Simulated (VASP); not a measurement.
# ZnS (P3m1) in VASP: further runs

Runs on ZnS. Level: PBE. Tasks: relaxation of shape and atoms at fixed volume, relaxation of cell and atoms.

All numbers are computed with VASP 6.6.1; they aren't measurements. Logs are shortened: lines on timing, memory, paths and dates and some standing lists are left out, and cuts for length are marked.

### 1 The cell of the first run

Symmetry: P3m1, No. 156, trigonal system. Conventional cell: a = 3.770 Å, b = 3.770 Å, c = 30.807 Å, α = 90.00°, β = 90.00°, γ = 120.00°. Zn (site symmetry 3m) has 4 S at 2.31 Å within 3.1 Å. Zn (site symmetry 3m) has 4 S at 2.31 Å within 3.1 Å. Zn (site symmetry 3m) has 4 S at 2.31 Å within 3.1 Å. Zn (site symmetry 3m) has 4 S at 2.31 Å within 3.1 Å. Zn (site symmetry 3m) has 4 S at 2.31 Å within 3.1 Å. Within 3.1 Å of Zn (site symmetry 3m) lie 4 S at 2.31 Å. Zn (site symmetry 3m) has 4 S at 2.31 Å within 3.1 Å. Zn (site symmetry 3m) has 4 S at 2.31 Å within 3.1 Å.

### 2 Relaxation of shape and atoms at fixed volume, PBE (18.96 Å³/atom)

File INCAR:

```
SYSTEM = ZnS
ALGO     = Normal         ! electronic algorithm
EDIFF    = 1E-6           ! SCF threshold, eV
EDIFFG   = -0.01          ! ionic threshold
ENCUT    = 600            ! plane-wave cutoff, eV
GGA      = PE             ! functional
IBRION   = 2              ! ionic algorithm
ISIF     = 4              ! what is computed and relaxed
ISMEAR   = 0              ! smearing method
LASPH    = .TRUE.         ! aspherical terms in the spheres
LCHARG   = .FALSE.        ! write CHGCAR
LREAL    = Auto         
LUSENCCL = .FALSE.      
LWAVE    = .FALSE.        ! write WAVECAR
NELM     = 100            ! most SCF steps
NSW      = 50             ! ionic steps
PREC     = Accurate       ! precision mode
SIGMA    = 0.02           ! smearing width, eV
```

File KPOINTS:

```
k-points
0
G
  12 12 1
  0 0 0
```

File POSCAR:

```
ZnS
1.0
    3.7697268053      0.0000000000      0.0000000000
   -1.8848634027      3.2646791787      0.0000000000
    0.0000000000      0.0000000000     30.8070289320
Zn S
10 10
Direct
    0.0000000000      0.0000000000      0.5999058425
    0.6666666667      0.3333333333      0.2001072080
    0.6666666667      0.3333333333      0.7999338790
    0.3333333333      0.6666666667      0.6998481914
    0.0000000000      0.0000000000      0.3000572848
    0.0000000000      0.0000000000      0.0000852886
    0.3333333333      0.6666666667      0.9000222922
    0.6666666667      0.3333333333      0.4999563038
    0.3333333333      0.6666666667      0.1001806748
    0.3333333333      0.6666666667      0.4000067563
    0.0000000000      0.0000000000      0.0751691226
    0.0000000000      0.0000000000      0.6748624281
    0.3333333333      0.6666666667      0.9749607642
    0.3333333333      0.6666666667      0.4749645709
    0.6666666667      0.3333333333      0.5749143706
    0.3333333333      0.6666666667      0.7748056180
    0.6666666667      0.3333333333      0.2750663361
    0.3333333333      0.6666666667      0.1751194241
    0.0000000000      0.0000000000      0.3750148818
    0.6666666667      0.3333333333      0.8750177322
```

Potentials or basis: VASP PAW PBE potentials, release 64 (Zn, S).

Launch:

```console
cat potpaw_PBE.64/Zn/POTCAR potpaw_PBE.64/S/POTCAR > POTCAR
mpirun -np 1 vasp_std > vasp.out
```

OUTCAR:

```text
SYSTEM = ZnS
   EDIFF = 1E-6
   EDIFFG = -0.01
   ENCUT = 600
   GGA = PE
   IBRION = 2
   ISIF = 4
   ISMEAR = 0
   LASPH = .TRUE.
   LREAL = Auto
   NELM = 100
   NSW = 50
   PREC = Accurate

 ion  position               nearest neighbor table
   1  0.000  0.000  0.600-  15 2.31  15 2.31  15 2.31  12 2.31
   2  0.667  0.333  0.200-  18 2.31  18 2.31  18 2.31  17 2.31
   3  0.667  0.333  0.800-  16 2.31  16 2.31  16 2.31  20 2.31
   4  0.333  0.667  0.700-  12 2.31  12 2.31  12 2.31  16 2.31
   5  0.000  0.000  0.300-  17 2.31  17 2.31  17 2.31  19 2.31
   6  0.000  0.000  0.000-  13 2.31  13 2.31  13 2.31  11 2.31
[... 12 lines left out ...]
  19  0.000  0.000  0.375-  10 2.31  10 2.31  10 2.31   5 2.31
  20  0.667  0.333  0.875-   7 2.31   7 2.31   7 2.31   3 2.31

  LATTYP: Found a hexagonal cell.
 ALAT       =     3.7697268053
 C/A-ratio  =     8.1722179148

  Lattice vectors:

 A1 = (   3.7697268053,   0.0000000000,   0.0000000000)
 A2 = (  -1.8848634027,   3.2646791787,   0.0000000000)
 A3 = (   0.0000000000,   0.0000000000,  30.8070289320)

Analysis of symmetry for initial positions (statically):
=====================================================================
 Subroutine PRICEL returns:
 Original cell was already a primitive cell.

 Routine SETGRP: Setting up the symmetry group for a
 hexagonal supercell.

 Subroutine GETGRP returns: Found  6 space group operations
 (whereof  6 operations were pure point group operations)
 out of a pool of 24 trial point group operations.

The static configuration has the point symmetry C_3v.

Analysis of symmetry for dynamics (positions and initial velocities):
=====================================================================
 Subroutine PRICEL returns:
 Original cell was already a primitive cell.

 Routine SETGRP: Setting up the symmetry group for a
 hexagonal supercell.

 Subroutine GETGRP returns: Found  6 space group operations
 (whereof  6 operations were pure point group operations)
 out of a pool of 24 trial point group operations.

The dynamic configuration has the point symmetry C_3v.

 Subroutine INISYM returns: Found  6 space group operations
 (whereof  6 operations are pure point group operations),
 and found     1 'primitive' translations

----------------------------------------------------------------------------------------

                                     Primitive cell

  volume of cell :     379.1405

  direct lattice vectors                    reciprocal lattice vectors
     3.769726805  0.000000000  0.000000000     0.265271212  0.153154406 -0.000000000
    -1.884863403  3.264679179  0.000000000     0.000000000  0.306308812  0.000000000
     0.000000000  0.000000000 30.807028932     0.000000000 -0.000000000  0.032460125

  length of vectors
     3.769726805  3.769726805 30.807028932     0.306308812  0.306308812  0.032460125

  position of ions in fractional coordinates (direct lattice)
     0.000000000  0.000000000  0.599905843
     0.666666667  0.333333333  0.200107208
     0.666666667  0.333333333  0.799933879
     0.333333333  0.666666667  0.699848191
     0.000000000  0.000000000  0.300057285
     0.000000000  0.000000000  0.000085289
[... 12 lines left out ...]
     0.000000000  0.000000000  0.375014882
     0.666666667  0.333333333  0.875017732

  ion indices of the primitive-cell ions
   primitive index   ion index
                 1           1
                 2           2
                 3           3
[... 94 lines left out ...]
   NELECT =     180.0000    total number of electrons
   NUPDOWN=      -1.0000    fix difference up-down
   EMIN   =  10.00;   EMAX   =-10.00  energy-range for DOS
   EFERMI =   0.00;   METHOD = LEGACY
   ISMEAR =     0;   SIGMA  =   0.02  broadening in eV -4-tet -1-fermi 0-gaus
   EFERMI_NEDOS =   21; number of points for ismear=-14 and -15
   IALGO  =     38    algorithm
   IMIX   =      4    mixing-type and parameters
     AMIX     =   0.40;   BMIX     =  1.00
     AMIX_MAG =   1.60;   BMIX_MAG =  1.00
[... 38 lines left out ...]
 -----------------------------------------------------------------------------------
      0.00000      0.00000     18.48132        -0.000000      0.000000      0.001827
      1.88486      1.08823      6.16471         0.000000     -0.000000      0.002499
      1.88486      1.08823     24.64359         0.000000      0.000000      0.004404
     -0.00000      2.17645     21.56024        -0.000000     -0.000000      0.001548
      0.00000      0.00000      9.24387         0.000000      0.000000      0.000850
      0.00000      0.00000      0.00263         0.000000     -0.000000      0.003403
[... 12 lines left out ...]
      0.00000      0.00000     11.55309        -0.000000      0.000000     -0.001347
      1.88486      1.08823     26.95670        -0.000000      0.000000     -0.004035
 -----------------------------------------------------------------------------------
    total drift:                               -0.000004     -0.000003     -0.019739

  FREE ENERGIE OF THE ION-ELECTRON SYSTEM (eV)
  ---------------------------------------------------
  free  energy   TOTEN  =       -68.1404809761 eV

  energy  without entropy=      -68.1404809761  energy(sigma->0) =      -68.14048098

--------------------------------------- Ionic step        2  -------------------------------------------

 number of electron     180.0000078 magnetization

 Free energy of the ion-electron system (eV)
  ---------------------------------------------------
  ext. energy  EPLUGINS =         0.00000000
  ---------------------------------------------------
  free energy    TOTEN  =       -68.14048440 eV

  energy without entropy =      -68.14048440  energy(sigma->0) =      -68.14048440

 E-fermi :   2.5943     XC(G=0):  -9.8175

 val. band max:        2.4908767993   @ k =   0.0000   0.0000   0.0000
 cond. band min:       4.7961223559   @ k =   0.0000   0.0000   0.0000
 fundamental gap:      2.3052455567
 Fermi energy:         2.5943153596

 k-point     1 :       0.0000    0.0000    0.0000
  band No.  band energies     occupation
      1     -10.9416      2.00000
      2     -10.8613      2.00000
      3     -10.8591      2.00000
      4     -10.6377      2.00000
      5     -10.6343      2.00000
      6     -10.3322      2.00000
[... 1984 lines left out ...]
    101       8.0949      0.00000
    102       8.3409      0.00000
 [bands above 102 left out]

------------------------ aborting loop because EDIFF is reached ----------------------------------------

  FORCE on cell =-STRESS in cart. coord.  units (eV):
  Direction    XX          YY          ZZ          XY          YZ          ZX
  --------------------------------------------------------------------------------------
  -------------------------------------------------------------------------------------
  Total       12.0824827     12.0824827     12.1237331     -0.0000000      0.0000000     -0.0000000
  in kB       51.0583247     51.0583247     51.2326412     -0.0000000      0.0000000     -0.0000000
  external PRESSURE =      51.1164302 kB  Pullay stress =       0.0000000 kB

 VOLUME and BASIS-vectors are now :
 -----------------------------------------------------------------------------
  energy-cutoff  :      600.00
  volume of cell :      379.14
      direct lattice vectors                 reciprocal lattice vectors
     3.769729825 -0.000000000 -0.000000000     0.265271000  0.153154283  0.000000000
    -1.884864913  3.264681794  0.000000000     0.000000000  0.306308566  0.000000000
    -0.000000000  0.000000000 30.806979572     0.000000000  0.000000000  0.032460177

 POSITION                                       TOTAL-FORCE (eV/Angst)
 -----------------------------------------------------------------------------------
      3.76973     -0.00000     18.48138        -0.000000     -0.000000      0.001146
      1.88486      1.08823      6.16482        -0.000000      0.000000      0.001714
      1.88486      1.08823     24.64376        -0.000000      0.000000      0.001259
     -0.00000      2.17645     21.56028         0.000000     -0.000000     -0.000220
     -0.00000      0.00000      9.24390        -0.000000      0.000000      0.000770
     -1.88486      3.26468      0.00279        -0.000000     -0.000000      0.000256
[... 12 lines left out ...]
      3.76973     -0.00000     11.55301         0.000000      0.000000     -0.001559
      1.88486      1.08823     26.95646         0.000000     -0.000000     -0.000731
 -----------------------------------------------------------------------------------
    total drift:                               -0.000004     -0.000003     -0.018976

  FREE ENERGIE OF THE ION-ELECTRON SYSTEM (eV)
  ---------------------------------------------------
  free  energy   TOTEN  =       -68.1404844034 eV

  energy  without entropy=      -68.1404844034  energy(sigma->0) =      -68.14048440

 reached required accuracy - stopping structural energy minimisation
```

Run time: 11 min. Hardware: 1 × NVIDIA H100 80GB with 1 thread of AMD EPYC 7R13 (Zen 3), shared host; peak memory 1.8 GiB.

Results:

```yaml
Free_energy: -68.1405 eV
Energy_gained_by_relaxing: 0.0 meV/atom
Ionic_steps: 2
Pressure_after_relaxing: 5.1 GPa
Largest_force_after_relaxing: 0.006 eV/Å
Band_gap_on_the_k_mesh: 2.31 eV
```

Forces in eV/Å, atoms in the order of the input:
```
Zn   0.000  0.000  0.001
Zn   0.000  0.000  0.002
Zn   0.000  0.000  0.001
Zn   0.000  0.000  0.000
Zn   0.000  0.000  0.001
Zn   0.000  0.000  0.000
Zn   0.000  0.000  0.001
Zn   0.000  0.000  0.000
Zn   0.000  0.000  0.006
Zn   0.000  0.000  0.000
S    0.000  0.000  0.000
S    0.000  0.000 -0.001
S    0.000  0.000 -0.003
S    0.000  0.000 -0.002
S    0.000  0.000 -0.002
S    0.000  0.000 -0.003
S    0.000  0.000 -0.001
S    0.000  0.000  0.002
S    0.000  0.000 -0.002
S    0.000  0.000 -0.001
```

Final structure:
```
Zn S
1.0
     3.76973    0.00000    0.00000
    -1.88486    3.26468    0.00000
     0.00000    0.00000   30.80698
Zn S
10 10
Direct
  0.00000 0.00000 0.59991
  0.66667 0.33333 0.20011
  0.66667 0.33333 0.79994
  0.33333 0.66667 0.69985
  0.00000 0.00000 0.30006
  0.00000 0.00000 0.00009
  0.33333 0.66667 0.90004
  0.66667 0.33333 0.49996
  0.33333 0.66667 0.10020
  0.33333 0.66667 0.40001
  0.00000 0.00000 0.07516
  0.00000 0.00000 0.67486
  0.33333 0.66667 0.97494
  0.33333 0.66667 0.47496
  0.66667 0.33333 0.57491
  0.33333 0.66667 0.77480
  0.66667 0.33333 0.27506
  0.33333 0.66667 0.17512
  0.00000 0.00000 0.37501
  0.66667 0.33333 0.87501
```

Levels at points of the mesh, in eV from the valence-band top:
```
           k point  band 86  band 87  band 88  band 89  band 90  band 91  band 92  band 93  band 94  band 95
(0.00, 0.00, 0.00)    -0.10    -0.10    -0.02     0.00     0.00     2.31     2.91     2.93     3.31     3.40
(0.50, 0.00, 0.00)    -1.38    -1.09    -1.09    -1.01    -0.93     3.32     3.36     3.59     3.67     3.71
```

A k mesh can miss the band edges.

(Part 1 of 2 ends here.)
